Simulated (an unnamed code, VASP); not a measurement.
# NaCuP in VASP and in the unnamed code

Contents of INCAR:

```
SYSTEM = NaCuP
PREC = Accurate
ENCUT = 600
EDIFF = 1E-6
ISMEAR = 0
SIGMA = 0.1
LREAL = .FALSE.
LASPH = .TRUE.
NELM = 100
ALGO = Normal
ISIF = 3
LWAVE = .FALSE.
LCHARG = .FALSE.
GGA = PE
IBRION = 2
NSW = 100
EDIFFG = -0.01
```

The input KPOINTS:

```
Automatic mesh
0
G
  12 12 4
  0 0 0
```

Contents of POSCAR:

```
NaCuP
1.0
    3.8679571000      0.0000000000      0.0000000000
   -1.9339786000      3.3497491000      0.0000000000
    0.0000000000      0.0000000000      8.8774811000
Na Cu P
2 2 2
Direct
    0.0000000000      0.0000000000      0.5000000000
    0.0000000000      0.0000000000      0.0000000000
    0.6666667000      0.3333333000      0.2500000000
    0.3333333000      0.6666667000      0.7500000000
    0.6666667000      0.3333333000      0.7500000000
    0.3333333000      0.6666667000      0.2500000000
```

Input for the unnamed code:

```yaml
crystal:
  lattice:
    - [3.8679571, 0.0, 0.0]
    - [-1.9339786, 3.3497491, 0.0]
    - [0.0, 0.0, 8.8774811]
  atoms:
    - { symbol: Na, position: [0.0, 0.0, 0.5] }
    - { symbol: Na, position: [0.0, 0.0, 0.0] }
    - { symbol: Cu, position: [0.6666667, 0.3333333, 0.25] }
    - { symbol: Cu, position: [0.3333333, 0.6666667, 0.75] }
    - { symbol: P, position: [0.6666667, 0.3333333, 0.75] }
    - { symbol: P, position: [0.3333333, 0.6666667, 0.25] }
basis:
  ecutwfc: 420
kpoints:
  mp_grid: { grid: [12, 12, 4] }
hamiltonian:
  xc: pbe
scf:
  occupations: { method: gaussian, width: 0.1 }
output:
  forces: true
  stress: true
  eigenvalues: true
relax:
  adjacent_minimum: "off"
  f_tol: 0.01
  max_steps: 80
  cell: { stress_tol: 0.05 }
```

Change from the starting cell: relaxed end of: species swapped into the ErCuSn type (P6_3/mmc, No. 194).

Alike in both runs: task relaxation of cell and atoms; functional PBE; k mesh 12 × 12 × 4; occupations gaussian, width 0.1 eV; no spin polarisation.

|  | VASP | unnamed code |
| --- | --- | --- |
| version | VASP 6.6.1 | unnamed code |
| potentials or method | VASP PAW PBE potentials, release 64 (Na_pv, Cu, P) | scalar-relativistic, plane waves, PAW |
| plane-wave cutoff (eV) | 600 | 420 |
| valence electrons in the cell | 46 | 66 |

The unnamed code gave:

```
gap on the k mesh at the Fermi level, each at its own relaxed structure (eV)  : none
relaxed volume (Å³/atom)                                                      : 19.17
relaxed length of the cell vector where the two differ most in proportion (Å) : 3.868
```

Question: Estimate VASP's values.

Answer: gap on the k mesh at the Fermi level, each at its own relaxed structure (eV): none; relaxed volume (Å³/atom): 19.23; relaxed length of the cell vector where the two differ most in proportion (Å): 3.876.

A gap of «none» marks a metal or a gap that the smearing closes. VASP's potentials hold 46 valence electrons a cell and the unnamed code's 66, so a difference there can come from the potentials and not from the codes.

Cost of the runs:

- unnamed code: 8.6 s of wall time on 4 threads of an Arm Neoverse V1, started by `dft run input.yaml --threads 4 --pin off --max-ram 8192MiB --backend cpu --events-out ev --progress --plain --runs-dir out`.

Each run was timed once on a shared host, so it is rough. The unnamed code's time covers its whole relaxation, of 2 steps. The unnamed code was a development build.
